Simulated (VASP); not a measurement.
Wanted: the native input for a VASP 6.6.1 run.

```
Task                    : single point
Functional              : PBEsol
Potentials or basis     : VASP PAW PBE potentials, release 64 (Mn_pv, O)
Cutoff                  : 520 eV
k mesh                  : 9 × 9 × 5
Occupations             : fermi-dirac, width 0.05 eV
Spin                    : collinear spin, ferromagnetic start
Starting moments        : [4.0, 4.0, 0.0, 0.0] μB
Hubbard terms           : Mn d U = 8.0 eV
Dipole correction       : no
k mesh for the DOS      : 14 × 14 × 8
Occupations for the DOS : tetrahedron
Further INCAR settings  : ALGO = Normal; EDIFF = 1e-06; NBANDS = 31
```

The system is MnO.

```xyz
4
Lattice="3.3717 0.0000 0.0000 -1.6859 2.9200 0.0000 0.0000 0.0000 5.3855" Properties=species:S:1:pos:R:3 pbc="T T T"
Mn    1.6859    0.9733    2.7518
Mn    0.0000    1.9467    0.0590
O     1.6859    0.9733    4.7148
O     0.0000    1.9467    2.0221
```

The input as run:

POSCAR

```
MnO
1.0
    3.3717000000      0.0000000000      0.0000000000
   -1.6858500000      2.9199778539      0.0000000000
    0.0000000000      0.0000000000      5.3855000000
Mn O
2 2
Direct
    0.6666666667      0.3333333333      0.5109600000
    0.3333333333      0.6666666667      0.0109600000
    0.6666666667      0.3333333333      0.8754700000
    0.3333333333      0.6666666667      0.3754700000
```

INCAR.step1

```
SYSTEM = MnO
PREC = Accurate ; ENCUT = 520
EDIFF = 1E-6 ; ISMEAR = -1
SIGMA = 0.05 ; LREAL = .FALSE.
LASPH = .TRUE. ; NELM = 150
ALGO = Normal ; ISIF = 2
LWAVE = .FALSE. ; LCHARG = .TRUE.
ISPIN = 2 ; MAGMOM = 4 4 0 0
LMAXMIX = 4 ; LDAU = .TRUE.
LDAUTYPE = 2 ; LDAUL = 2 -1
LDAUU = 8 0 ; LDAUJ = 0 0
LDAUPRINT = 1 ; GGA = PS
NBANDS = 31
```

KPOINTS.step1

```
regular mesh
0
G
  9 9 5
  0 0 0
```

INCAR.step2

```
SYSTEM = MnO
PREC = Accurate ; ENCUT = 520
EDIFF = 1E-6 ; ISMEAR = -5
SIGMA = 0.05 ; LREAL = .FALSE.
LASPH = .TRUE. ; NELM = 150
ALGO = Normal ; ISIF = 2
LWAVE = .FALSE. ; LCHARG = .FALSE.
ISPIN = 2 ; MAGMOM = 4 4 0 0
LORBIT = 11 ; LMAXMIX = 4
LDAU = .TRUE. ; LDAUTYPE = 2
LDAUL = 2 -1 ; LDAUU = 8 0
LDAUJ = 0 0 ; LDAUPRINT = 1
GGA = PS ; NBANDS = 31
NEDOS = 2001 ; ICHARG = 11
```

KPOINTS.step2

```
regular mesh
0
G
  14 14 8
  0 0 0
```

Potentials or basis: VASP PAW PBE potentials, release 64 (Mn_pv, O).

Launch:

```console
$ cat potpaw_PBE.64/Mn_pv/POTCAR potpaw_PBE.64/O/POTCAR > POTCAR
$ cp INCAR.step1 INCAR
$ cp KPOINTS.step1 KPOINTS
$ mpirun -np 1 vasp_std > vasp.out
$ cp INCAR.step2 INCAR
$ cp KPOINTS.step2 KPOINTS
$ mpirun -np 1 vasp_std > vasp.out
```

Results of the run:

- Net moment: 10.00 μB per cell
- Site moments: Mn +4.71; O +0.04 μB
- Valence electrons inside the program's atomic spheres: Mn 11.46; O 5.03

Caveat: the run started ferromagnetic, and an antiferromagnetic order may lie lower in energy.

Wall time 3.6 min on 1 thread of Intel(R) Xeon(R) Platinum 8488C (Sapphire Rapids) (shared host), peak memory 0.38 GiB.
